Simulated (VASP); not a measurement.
A run of VASP 6.6.1:

Contents of INCAR:

```
SYSTEM = NdN
  ALGO = Normal
  EDIFF = 1E-6
  ENCUT = 600
  GGA = PS
  GGA_COMPAT = .False.
  ISIF = 2
  ISMEAR = 0
  ISPIN = 2
  LASPH = .True.
  LCHARG = .False.
  LDAU = .True.
  LDAUJ = 0.7 0
  LDAUL = 3 -1
  LDAUPRINT = 1
  LDAUTYPE = 1
  LDAUU = 5 0
  LMAXMIX = 6
  LORBIT = 11
  LREAL = .False.
  LWAVE = .False.
  MAGMOM = 0 0
  NBANDS = 20
  NELM = 200
  NUPDOWN = 0.0
  PREC = Accurate
  SIGMA = 0.05
```

The input KPOINTS:

```
k-points
0
Gamma
  6 6 6
  0 0 0
```

The input POSCAR:

```
NdN
1.0
    0.0000000000      2.5660021500      2.5660021500
    2.5660021500      0.0000000000      2.5660021500
    2.5660021500      2.5660021500      0.0000000000
Nd N
1 1
Direct
    0.5000000000      0.5000000000      0.5000000000
    0.0000000000      0.0000000000      0.0000000000
```

Potentials or basis: VASP PAW PBE potentials, release 64 (Nd, N).

The run is started by

```console
$ cat potpaw_PBE.64/Nd/POTCAR potpaw_PBE.64/N/POTCAR > POTCAR
$ mpirun -np 1 vasp_std > vasp.out
```

Hardware: 1 thread of Intel Xeon 8481C, on a shared host.

Estimate the wall time of this run.

Run time: 87 s on 1 thread of Intel Xeon 8481C, with other jobs on the host, peak memory 0.21 GiB. Counts: scf iterations 27, k points 16.
